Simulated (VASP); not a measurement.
# ZrNb2N3 (P6/mmm) in VASP: single point with PBE

Aim: the single point of ZrNb2N3 with PBE.

Everything below comes from runs of VASP 6.6.1. Logs are shortened: lines on timing, memory, paths and dates and some standing lists are left out, and cuts for length are marked.

### 1 The cell of the first run

It takes space group P6/mmm (No. 191, hexagonal). The conventional cell has a = 5.580 Å, b = 5.580 Å, c = 3.927 Å, α = 90.00°, β = 90.00°, γ = 120.00°. Within 2.6 Å of Zr (site symmetry 6/mmm) lie 2 N at 1.96 Å. Nb (site symmetry -6m2) has 2 N at 1.96 Å within 2.6 Å. Within 2.6 Å of N (site symmetry -6m2) lie 2 Nb at 1.96 Å. N (site symmetry 6/mmm) has 2 Zr at 1.96 Å within 2.6 Å.

The cell was generated, and may not be a known phase.

### 2 Single point, PBE

INCAR

```
PREC = Accurate ; ENCUT = 600
EDIFF = 1E-6 ; ISMEAR = 0
SIGMA = 0.15 ; LREAL = F
LASPH = T ; NELM = 120
ALGO = Normal ; ISIF = 2
LWAVE = F ; LCHARG = F
GGA = PE ; NBANDS = 36
GGA_COMPAT = F
```

KPOINTS

```
Automatic mesh
0
Gamma
  3 3 3
```

POSCAR

```
ZrNb2N3
1.0
    5.5804789829     -0.0000000036      0.0000000000
   -2.7902394883      4.8328365663      0.0000000000
    0.0000000000      0.0000000000      3.9266612888
Zr Nb N
1 2 3
Direct
    0.0000000000      0.0000000000      0.5000000000
    0.3333333333      0.6666666667      0.5000000000
    0.6666666667      0.3333333333      0.5000000000
    0.3333333333      0.6666666667      0.0000000000
    0.6666666667      0.3333333333      0.0000000000
    0.0000000000      0.0000000000      0.0000000000
```

Potentials or basis: VASP PAW PBE potentials, release 64 (Zr_sv, Nb_sv, N).

On the command line:

```sh
$ cat potpaw_PBE.64/Zr_sv/POTCAR potpaw_PBE.64/Nb_sv/POTCAR potpaw_PBE.64/N/POTCAR > POTCAR
$ mpirun -np 1 vasp_std > vasp.out
```

OUTCAR:

```text
PREC = Accurate
   ENCUT = 600
   EDIFF = 1E-6
   ISMEAR = 0
   LREAL = F
   LASPH = T
   NELM = 120
   ISIF = 2
   GGA = PE

 ion  position               nearest neighbor table
   1  0.000  0.000  0.500-   6 1.96   6 1.96   2 3.22   3 3.22   3 3.22   2 3.22   3 3.22   2 3.22

   2  0.333  0.667  0.500-   4 1.96   4 1.96   1 3.22   1 3.22   1 3.22
   3  0.667  0.333  0.500-   5 1.96   5 1.96   1 3.22   1 3.22   1 3.22
   4  0.333  0.667  0.000-   2 1.96   2 1.96
   5  0.667  0.333  0.000-   3 1.96   3 1.96
   6  0.000  0.000  0.000-   1 1.96   1 1.96

  LATTYP: Found a hexagonal cell.
 ALAT       =     5.5804789829
 C/A-ratio  =     0.7036423398

  Lattice vectors:

 A1 = (   5.5804789829,  -0.0000000036,   0.0000000000)
 A2 = (  -2.7902394883,   4.8328365663,   0.0000000000)
 A3 = (   0.0000000000,   0.0000000000,   3.9266612888)

Analysis of symmetry for initial positions (statically):
=====================================================================
 Subroutine PRICEL returns:
 Original cell was already a primitive cell.

 Routine SETGRP: Setting up the symmetry group for a
 hexagonal supercell.

 Subroutine GETGRP returns: Found 24 space group operations
 (whereof 24 operations were pure point group operations)
 out of a pool of 24 trial point group operations.

The static configuration has the point symmetry D_6h.

Analysis of symmetry for dynamics (positions and initial velocities):
=====================================================================
 Subroutine PRICEL returns:
 Original cell was already a primitive cell.

 Routine SETGRP: Setting up the symmetry group for a
 hexagonal supercell.

 Subroutine GETGRP returns: Found 24 space group operations
 (whereof 24 operations were pure point group operations)
 out of a pool of 24 trial point group operations.

The dynamic configuration has the point symmetry D_6h.

 Subroutine INISYM returns: Found 24 space group operations
 (whereof 24 operations are pure point group operations),
 and found     1 'primitive' translations

----------------------------------------------------------------------------------------

                                     Primitive cell

  volume of cell :     105.9003

  direct lattice vectors                    reciprocal lattice vectors
     5.580478983 -0.000000004  0.000000000     0.179196088  0.103458909  0.000000000
    -2.790239488  4.832836566  0.000000000     0.000000000  0.206917819  0.000000000
     0.000000000  0.000000000  3.926661289     0.000000000  0.000000000  0.254669279

  length of vectors
     5.580478983  5.580478983  3.926661289     0.206917819  0.206917819  0.254669279

  position of ions in fractional coordinates (direct lattice)
     0.000000000  0.000000000  0.500000000
     0.333333333  0.666666667  0.500000000
     0.666666667  0.333333333  0.500000000
     0.333333333  0.666666667  0.000000000
     0.666666667  0.333333333  0.000000000
     0.000000000  0.000000000  0.000000000

  ion indices of the primitive-cell ions
   primitive index   ion index
                 1           1
                 2           2
                 3           3
                 4           4
                 5           5
                 6           6

----------------------------------------------------------------------------------------

 KPOINTS: Automatic mesh

Automatic generation of k-mesh.
 Grid dimensions read from file:
 generate k-points for:    3    3    3

 Generating k-lattice:

  Cartesian coordinates                     Fractional coordinates (reciprocal lattice)
     0.059732029  0.034486303  0.000000000     0.333333333  0.000000000  0.000000000
     0.000000000  0.068972606  0.000000000     0.000000000  0.333333333  0.000000000
     0.000000000  0.000000000  0.084889760     0.000000000  0.000000000  0.333333333

  Length of vectors
     0.068972606  0.068972606  0.084889760

  Shift w.r.t. Gamma in fractional coordinates (k-lattice)
     0.000000000  0.000000000  0.000000000

 Subroutine IBZKPT returns following result:
 ===========================================

 Found      6 irreducible k-points:

 Following reciprocal coordinates:
            Coordinates               Weight
  0.000000  0.000000  0.000000      1.000000
  0.333333 -0.000000  0.000000      6.000000
  0.333333  0.333333  0.000000      2.000000
  0.000000  0.000000  0.333333      2.000000
  0.333333 -0.000000  0.333333     12.000000
  0.333333  0.333333  0.333333      4.000000
   k-points           NKPTS =      6   k-points in BZ     NKDIM =      6   number of bands    NBANDS=     36
   number of dos      NEDOS =    301   number of ions     NIONS =      6
   total plane-waves  NPLWV =  73728
   dimension x,y,z NGX =    48 NGY =   48 NGZ =   32
   dimension x,y,z NGXF=    96 NGYF=   96 NGZF=   64
   ions per type =               1   2   3
   NGX,Y,Z   is equivalent  to a cutoff of  14.30, 14.30, 13.55 a.u.
   NGXF,Y,Z  is equivalent  to a cutoff of  28.60, 28.60, 27.10 a.u.
 SYSTEM =  unknown system
   PREC   = accura    normal or accurate (medium, high low for compatibility)
   ISTART =      0    job   : 0-new  1-cont  2-samecut
   ICHARG =      2    charge: 1-file 2-atom 10-const
   ISPIN  =      1    spin polarized calculation?
   LNONCOLLINEAR =      F non collinear calculations
   LSORBIT =      F    spin-orbit coupling
   LASPH  =      T    aspherical Exc in radial PAW
   ENCUT  =  600.0 eV  44.10 Ry    6.64 a.u.  11.15 11.15  7.84*2*pi/ulx,y,z
   NELM   =    120;   NELMIN=  2; NELMDL= -5     # of ELM steps
   EDIFF  = 0.1E-05   stopping-criterion for ELM
   LREAL  =      F    real-space projection
   EDIFFG = 0.1E-04   stopping-criterion for IOM
   NSW    =      0    number of steps for IOM
   IBRION =     -1    ionic relax: 0-MD 1-quasi-New 2-CG
   NFREE  =      0    steps in history (QN), initial steepest desc. (CG)
   ISIF   =      2    stress and relaxation
   ISYM   =      2    0-nonsym 1-usesym 2-fastsym
   POTIM  = 0.5000    time-step for ionic-motion
   TEBEG  =    0.0;   TEEND  =   0.0 temperature during run
   PSTRESS=    0.0 pullay stress
   NELECT =      53.0000    total number of electrons
   NUPDOWN=      -1.0000    fix difference up-down
   EMIN   =  10.00;   EMAX   =-10.00  energy-range for DOS
   EFERMI =   0.00;   METHOD = LEGACY
   ISMEAR =     0;   SIGMA  =   0.15  broadening in eV -4-tet -1-fermi 0-gaus
   EFERMI_NEDOS =   21; number of points for ismear=-14 and -15
   IALGO  =     38    algorithm
   IMIX   =      4    mixing-type and parameters
     AMIX     =   0.40;   BMIX     =  1.00
     AMIX_MAG =   1.60;   BMIX_MAG =  1.00
  volume/ion in A,a.u.               =      17.65       119.11
  Fermi-wavevector in a.u.,A,eV,Ry     =   1.299774  2.456216 22.985845  1.689412
  Thomas-Fermi vector in A             =   2.431016
   LORBIT       =      0    0 simple, 1 ext, 2 COOP (PROOUT), +10 PAW based schemes
   GGA     = PE    functional components
   LHFCALC =     F    Hartree Fock is set to
   AEXX    =    0.0000 exact exchange contribution
   IVDW    =     0    specifies the selected vdW correction
   LEPSILON=     F    determine dielectric tensor
   LRPA    =     F    only Hartree local field effects (RPA)
 non-spin polarized calculation
 Gauss-broadening in eV      SIGMA  =   0.15
  energy-cutoff  :      600.00
  volume of cell :      105.90
 maximum number of plane-waves:      3564
 NGX is ok and might be reduce to    48

 number of electron      53.0000003 magnetization

 Free energy of the ion-electron system (eV)
  ---------------------------------------------------
  ext. energy  EPLUGINS =         0.00000000
  ---------------------------------------------------
  free energy    TOTEN  =       -49.28843972 eV

  energy without entropy =      -49.19620316  energy(sigma->0) =      -49.24232144

 E-fermi :   5.4240     XC(G=0): -10.4435

 val. band max:        5.3660122385   @ k =   0.3333  -0.0000   0.0000
 cond. band min:       5.4629636622   @ k =   0.0000   0.0000   0.0000
 fundamental gap:      0.0969514237
 Fermi energy:         5.4240156912

 k-point     1 :       0.0000    0.0000    0.0000
  band No.  band energies     occupation
      1     -49.5060      2.00000
      2     -49.4695      2.00000
      3     -43.1135      2.00000
      4     -25.6609      2.00000
      5     -25.6609      2.00000
      6     -25.6068      2.00000
[... 28 lines left out ...]
     35       6.8824      0.00000
     36       8.4886      0.00000

 k-point     2 :       0.3333   -0.0000    0.0000
  band No.  band energies     occupation
      1     -49.4982      2.00000
      2     -49.4772      2.00000
      3     -43.1138      2.00000
      4     -25.6777      2.00000
      5     -25.6296      2.00000
      6     -25.5978      2.00000
[... 28 lines left out ...]
     35       7.9585      0.00000
     36       8.4168      0.00000

 k-point     3 :       0.3333    0.3333    0.0000
  band No.  band energies     occupation
      1     -49.4877      2.00000
      2     -49.4877      2.00000
      3     -43.1139      2.00000
      4     -25.6832      2.00000
      5     -25.5855      2.00000
      6     -25.5855      2.00000
[... 28 lines left out ...]
     35       7.9472      0.00000
     36       8.2739      0.00000

 k-point     4 :       0.0000    0.0000    0.3333
  band No.  band energies     occupation
      1     -49.5042      2.00000
      2     -49.4678      2.00000
      3     -43.1095      2.00000
      4     -25.6860      2.00000
      5     -25.6557      2.00000
      6     -25.6557      2.00000
[... 28 lines left out ...]
     35       9.6699      0.00000
     36      10.9900      0.00000

 k-point     5 :       0.3333   -0.0000    0.3333
  band No.  band energies     occupation
      1     -49.4965      2.00000
      2     -49.4755      2.00000
      3     -43.1098      2.00000
      4     -25.6757      2.00000
      5     -25.6723      2.00000
      6     -25.6482      2.00000
[... 28 lines left out ...]
     35       9.9657      0.00000
     36      10.2544      0.00000

 k-point     6 :       0.3333    0.3333    0.3333
  band No.  band energies     occupation
      1     -49.4860      2.00000
      2     -49.4860      2.00000
      3     -43.1099      2.00000
      4     -25.6779      2.00000
      5     -25.6619      2.00000
      6     -25.6619      2.00000
[... 28 lines left out ...]
     35       9.6248      0.00000
     36       9.6249      0.00000

------------------------ aborting loop because EDIFF is reached ----------------------------------------

  FORCE on cell =-STRESS in cart. coord.  units (eV):
  Direction    XX          YY          ZZ          XY          YZ          ZX
  --------------------------------------------------------------------------------------
  -------------------------------------------------------------------------------------
  Total        0.0671700      0.0671700      0.0201426      0.0000000     -0.0000000      0.0000000
  in kB        1.0162234      1.0162234      0.3047398      0.0000000     -0.0000000      0.0000000
  external PRESSURE =       0.7790622 kB  Pullay stress =       0.0000000 kB

 VOLUME and BASIS-vectors are now :
 -----------------------------------------------------------------------------
  energy-cutoff  :      600.00
  volume of cell :      105.90
      direct lattice vectors                 reciprocal lattice vectors
     5.580478983 -0.000000004  0.000000000     0.179196088  0.103458909  0.000000000
    -2.790239488  4.832836566  0.000000000     0.000000000  0.206917819  0.000000000
     0.000000000  0.000000000  3.926661289     0.000000000  0.000000000  0.254669279

 POSITION                                       TOTAL-FORCE (eV/Angst)
 -----------------------------------------------------------------------------------
      0.00000      0.00000      1.96333         0.000000      0.000000      0.000000
      0.00000      3.22189      1.96333         0.000000      0.000000      0.000000
      2.79024      1.61095      1.96333        -0.000000     -0.000000      0.000000
      0.00000      3.22189      0.00000         0.000000     -0.000000     -0.000000
      2.79024      1.61095      0.00000        -0.000000      0.000000      0.000000
      0.00000      0.00000      0.00000         0.000000      0.000000      0.000000
 -----------------------------------------------------------------------------------
    total drift:                               -0.000000      0.000000      0.000000

  FREE ENERGIE OF THE ION-ELECTRON SYSTEM (eV)
  ---------------------------------------------------
  free  energy   TOTEN  =       -49.2884397190 eV

  energy  without entropy=      -49.1962031603  energy(sigma->0) =      -49.24232144
```

Run time: 41 s. Hardware: 1 thread of Intel Xeon 8481C, shared host; peak memory 0.26 GiB.

Results:

| Property | Result |
| --- | --- |
| Free energy | -49.2884 eV |
| Pressure | 0.1 GPa |
| Band gap on the k mesh | zero (an odd number of electrons rules out a gap without spin polarisation) |

Caveat: the k points lie up to 0.53 Å⁻¹ apart, too coarse for converged energies and pressures of a metal; an odd number of electrons without spin polarisation forces a metal; a magnetic or distorted state may lie lower.

The gap in the log of VASP goes by the Fermi energy; the results here count the filled bands.